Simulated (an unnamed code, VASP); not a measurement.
## ZrSn2S3 in VASP and in the unnamed code

```
CELL_PARAMETERS angstrom
3.05053 1.76123 4.54882
-3.05053 1.76123 4.54882
0.00000 -3.52245 4.54882
ATOMIC_POSITIONS crystal
Zr 0.00000 0.00000 0.00000
Sn 0.62707 0.62707 0.62707
Sn 0.37293 0.37293 0.37293
S 0.00000 0.50000 0.00000
S 0.50000 0.00000 0.00000
S 0.00000 0.00000 0.50000
```

Change from the starting cell: species swapped into the Sc2AlCo3 type (R-3m, No. 166).

Alike in both runs: task relaxation of cell and atoms; functional PBE; k mesh 6 × 6 × 6; occupations gaussian, width 0.1 eV; no spin polarisation.

|  | VASP | unnamed code |
| --- | --- | --- |
| version | VASP 6.6.1 | unnamed code |
| potentials or method | VASP PAW PBE potentials, release 64 (Zr_sv, Sn_d, S) | scalar-relativistic, plane waves, PAW |
| plane-wave cutoff (eV) | 600 | 420 |
| valence electrons in the cell | 58 | 58 |

|  | VASP | unnamed code | unnamed code less VASP |
| --- | --- | --- | --- |
| gap on the k mesh at the Fermi level, each at its own relaxed structure (eV) | none | none | - |
| relaxed volume (Å³/atom) | 23.89 | 23.91 | +0.022 |
| relaxed length of the cell vector where the two differ most in proportion (Å) | 5.267 | 5.269 | +0.0026 |

A gap of «none» marks a metal or a gap that the smearing closes.

Time and hardware:

- unnamed code: 88 s of wall time on 1 thread of an Intel Xeon Platinum 8375C (Ice Lake), started by `dft run input.yaml --threads 1 --pin off --max-ram 2560MiB --backend cpu --events-out ev --progress --plain --runs-dir out`.

Each run was timed once on a host shared with other jobs, which can slow it. The unnamed code's time covers its whole relaxation, of 11 steps. The unnamed code was a development build.
